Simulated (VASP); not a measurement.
**Ti2Co: single point with LDA**

Crystal: Ti2Co.

```
Ti Co
1.0
     0.00000    3.43425    3.43425
     3.43425    0.00000    3.43425
     3.43425    3.43425    0.00000
Ti Co
4 2
Direct
  0.12500 0.12500 0.12500
  0.62500 0.12500 0.12500
  0.12500 0.12500 0.62500
  0.12500 0.62500 0.12500
  0.50000 0.50000 0.50000
  0.75000 0.75000 0.75000
```

```
Program             : VASP 6.6.1
Task                : single point
Functional          : LDA
Potentials or basis : VASP PAW LDA potentials, release 64 (Ti_sv, Co)
Cutoff              : 520 eV
k mesh              : 10 × 10 × 10
Occupations         : gaussian, width 0.2 eV
Spin                : collinear spin, ferromagnetic start
Starting moments    : [0.0, 0.0, 0.0, 0.0, 0.65, 0.65] μB
```

| Property | Result |
| --- | --- |
| Pressure | 0.0 GPa |
| Net moment | 0.61 μB per cell |
| Site moments | Ti +0.01; Co +0.30 μB |
| Valence electrons inside the program's atomic spheres | Ti 10.70; Co 8.06 |

Levels at points of the mesh, in eV from the Fermi level:
Spin up:
```tsv
k point	band 31	band 32	band 33	band 34	band 35	band 36	band 37	band 38
(0.00, 0.00, 0.00)	-1.03	-0.03	-0.03	-0.03	0.00	0.00	3.72	3.72
(0.50, 0.00, 0.00)	-0.48	-0.48	-0.08	-0.08	0.95	0.95	0.97	1.53
(0.50, 0.50, 0.00)	-0.44	-0.44	0.29	0.29	0.58	0.58	1.48	1.48
```
Spin down:
```
           k point  band 30  band 31  band 32  band 33  band 34  band 35  band 36  band 37
(0.00, 0.00, 0.00)    -0.85    -0.85     0.12     0.12     0.12     0.13     0.13     3.72
(0.50, 0.00, 0.00)    -0.42    -0.42    -0.25    -0.06    -0.06     0.99     1.09     1.09
(0.50, 0.50, 0.00)    -0.57    -0.21    -0.21     0.34     0.34     0.74     0.74     1.51
```

Wall time 9.3 min on 1 thread of Intel(R) Xeon(R) 6975P-C (Granite Rapids) (shared host), peak memory 0.35 GiB.
